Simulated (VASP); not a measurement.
Here is a VASP 6.6.1 calculation.

Contents of INCAR:

```
  PREC = Accurate
  ENCUT = 500
  EDIFF = 1E-6
  ISMEAR = 0
  SIGMA = 0.02
  LREAL = False
  LASPH = True
  NELM = 120
  ALGO = Normal
  ISIF = 2
  LWAVE = False
  LCHARG = True
  GGA = PE
  IVDW = 12
  LELF = True
  LVHAR = True
  NBANDS = 44
  GGA_COMPAT = False
```

The input KPOINTS:

```
regular mesh
0
Gamma
  10 10 2
```

File POSCAR:

```
Ge2Sb2Te5
1.0
    4.2317513697      0.0000000000      0.0000000000
   -2.1158756849      3.6648041887      0.0000000000
    0.0000000000      0.0000000000     16.8500268912
Te Ge Sb
5 2 2
Direct
    0.0000000000      0.0000000000      0.0000000000
    0.3333333333      0.6666666667      0.1994406414
    0.6666666667      0.3333333333      0.8005593586
    0.6666666667      0.3333333333      0.4209457647
    0.3333333333      0.6666666667      0.5790542353
    0.6666666667      0.3333333333      0.1008348909
    0.3333333333      0.6666666667      0.8991651091
    0.0000000000      0.0000000000      0.3183730560
    0.0000000000      0.0000000000      0.6816269440
```

Potentials or basis: VASP PAW PBE potentials, release 64 (Te, Ge_d, Sb).

Launch:

```console
$ cat potpaw_PBE.64/Te/POTCAR potpaw_PBE.64/Ge_d/POTCAR potpaw_PBE.64/Sb/POTCAR > POTCAR
$ mpirun -np 1 vasp_std > vasp.out
```

Predict the pressure.

-0.1 GPa.

What does it give for the largest force?

0.025 eV/Å.

Forces in eV/Å, atoms in the order of the input:
```
Te   0.000  0.000  0.000
Te   0.000  0.000  0.012
Te   0.000  0.000 -0.012
Te   0.000  0.000  0.020
Te   0.000  0.000 -0.020
Ge   0.000  0.000  0.002
Ge   0.000  0.000 -0.002
Sb   0.000  0.000 -0.025
Sb   0.000  0.000  0.025
```

Cost: the PBE+D3(BJ) single point behind this (9 atoms in its input) took 9.7 min of wall time on one MPI rank of virtual AMD Turin. The host was shared with other jobs, which can slow a run.
